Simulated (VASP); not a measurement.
The system is ZnS.

```xyz
2
Lattice="0.0000 2.6655 2.6655 2.6655 0.0000 2.6655 2.6655 2.6655 0.0000" Properties=species:S:1:pos:R:3 pbc="T T T"
Zn    3.9982    3.9982    3.9982
S     0.0000    0.0000    0.0000
```

Base run:

| Item | Value |
| --- | --- |
| Program | VASP 6.6.1 |
| Functional | r2SCANh |
| Potentials or basis | VASP PAW PBE potentials, release 64 (Zn, S) |
| Cutoff | 520 eV |
| k mesh | 5 × 5 × 5 |
| Occupations | fermi-dirac, width 0.05 eV |
| Spin | no spin polarisation |

Its results: band gap on the k mesh 3.55 eV; pressure 2.9 GPa.

Question: The run is repeated on the same cell with these changes: functional from r2SCANh to B3LYP; share of exact exchange from 0.1 to 0.2. What comes out?

Answer: Band gap on the k mesh 3.87 eV; pressure 7.4 GPa.

Caveats: the PAW data sets were made with another functional, which shifts forces and pressure a little; the cell stands under pressure (at least some runs).

Of two timed runs behind this (inputs of 2 atoms), the shorter took 7.2 min of wall time and the longer 32 min, on one MPI rank of Intel Xeon Platinum 8375C (Ice Lake) or Intel Xeon Platinum 8488C (Sapphire Rapids). The hosts were shared with other jobs.
